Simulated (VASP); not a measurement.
Write the native input for VASP 6.6.1 that does the following.

- Task: single point
- Functional: LDA
- Potentials or basis: VASP PAW LDA potentials, release 64 (Li_sv, Nb_sv, O)
- Cutoff: 520 eV
- k mesh: 6 × 6 × 6
- Occupations: gaussian, width 0.05 eV
- Spin: no spin polarisation
- Dipole correction: no
- Further INCAR settings: ALGO = Normal; EDIFF = 1e-06; NBANDS = 45

The structure of LiNbO3 lies in POSCAR:

```
LiNbO3
1.0
    2.5620337041      1.4791908488      4.5184286557
   -2.5620337041      1.4791908488      4.5184286557
    0.0000000000     -2.9583816974      4.5184286558
Li Nb O
2 2 6
Direct
    0.2556595580      0.2556595580      0.2386808840
    0.7556595580      0.7556595580      0.7386808840
    0.0035692918     -0.0035024457     -0.0000668461
    0.4964975543      0.5035692918      0.4999331539
    0.1478946652      0.3970263500      0.7351149073
    0.7574425464      0.0928820289      0.3846574634
    0.3420137137      0.7574425464      0.1355257786
    0.8970263500      0.6478946652      0.2351149073
    0.2574425464      0.8420137137      0.6355257786
    0.5928820289      0.2574425464      0.8846574634
```

This cell differs from its parent crystal: mode 26 (533.1 1/cm) frozen in, largest displacement +0.175 Å.

The input as run:

INCAR

```
PREC     = Accurate       # precision mode
ENCUT    = 520            # plane-wave cutoff, eV
EDIFF    = 1E-6           # SCF threshold, eV
ISMEAR   = 0              # smearing method
SIGMA    = 0.05           # smearing width, eV
LREAL    = False          # projectors in reciprocal space
LASPH    = True           # aspherical terms in the spheres
NELM     = 80             # most SCF steps
ALGO     = Normal         # electronic algorithm
ISIF     = 2              # what is computed and relaxed
LWAVE    = False          # write WAVECAR
LCHARG   = True           # write CHGCAR
GGA      = CA             # functional
LELF     = True           # ELF
LVHAR    = True         
NBANDS   = 45             # bands
```

KPOINTS

```
Automatic mesh
0
Gamma
  6 6 6
```

Potentials or basis: VASP PAW LDA potentials, release 64 (Li_sv, Nb_sv, O).

Command:

```sh
$ cat potpaw_LDA.64/Li_sv/POTCAR potpaw_LDA.64/Nb_sv/POTCAR potpaw_LDA.64/O/POTCAR > POTCAR
$ mpirun -np 1 vasp_std > vasp.out
```

It gave:

- Largest force: 3.728 eV/Å
- Band gap on the k mesh: 2.75 eV, indirect (least direct gap 2.90 eV)

Caveat: the cell differs from its parent crystal (mode 26 (533.1 1/cm) frozen in, largest displacement +0.175 Å); forces of over 1 eV/Å act on the atoms, so gaps and moduli don't describe the material at rest.

It took 7.6 min on 1 thread of Intel Xeon 6975P-C (shared host), peak memory 0.37 GiB.
